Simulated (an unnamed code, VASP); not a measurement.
## Two plane-wave programs on InSb

```
In Sb
1.0
     4.55296    0.00000    0.00000
     0.00000    6.43886    0.00000
     0.00000    0.00000    4.67847
In Sb
2 2
Direct
  0.00000 0.00000 0.00000
  0.50000 0.50000 0.50000
  0.00000 0.25000 0.50000
  0.50000 0.75000 0.00000
```

Alike in both runs: task single point; functional PBEsol; k mesh 4 × 4 × 4; occupations gaussian, width 0.1 eV; no spin polarisation.

|  | VASP | unnamed code |
| --- | --- | --- |
| version | VASP 6.6.1 | unnamed code |
| potentials or method | VASP PAW PBE potentials, release 64 (In_d, Sb) | scalar-relativistic, plane waves, PAW |
| plane-wave cutoff (eV) | 500 | 420 |
| valence electrons in the cell | 36 | 56 |

The unnamed code gave:

| Quantity | Value |
| --- | --- |
| gap on the k mesh at the Fermi level (eV) | 0.04 |
| least direct gap on the mesh (eV) | 0.04 |
| pressure (GPa) | 0.7 |
| traceless stress, the component that is largest in VASP (GPa) | 1.39 |
| rms of the force components (eV/Å) | 0.123 |

Q: Estimate VASP's values.

A: gap on the k mesh at the Fermi level (eV): 0.04; least direct gap on the mesh (eV): 0.04; pressure (GPa): 0.7; traceless stress, the component that is largest in VASP (GPa): 1.40; rms of the force components (eV/Å): 0.124.

VASP's potentials were made for PBE, not for PBEsol. Atom by atom the forces differ by 0.001 eV/Å (rms over components). The functional is the same, so the differences come from potentials, cutoffs and numerics. VASP's potentials hold 36 valence electrons a cell and the unnamed code's 56, so a difference there can come from the potentials and not from the codes.

Neither program's run includes spin-orbit coupling.

Cost of the runs:

|  | VASP | unnamed code |
| --- | --- | --- |
| wall time | not given | 3.1 s |
| run on | 1 core | 4 threads |
| processor | AMD EPYC 9755 | Intel Xeon at 2.7 GHz |
| launch command | `mpirun -np 1 vasp_std > vasp.out` | `dft run input.yaml --threads 4 --pin off --max-ram 8192MiB --backend cpu --events-out ev --progress --plain --runs-dir out` |

Each run was timed once on a host shared with other jobs, which can slow it. A run may also have computed things that aren't shown. The unnamed code was a development build.
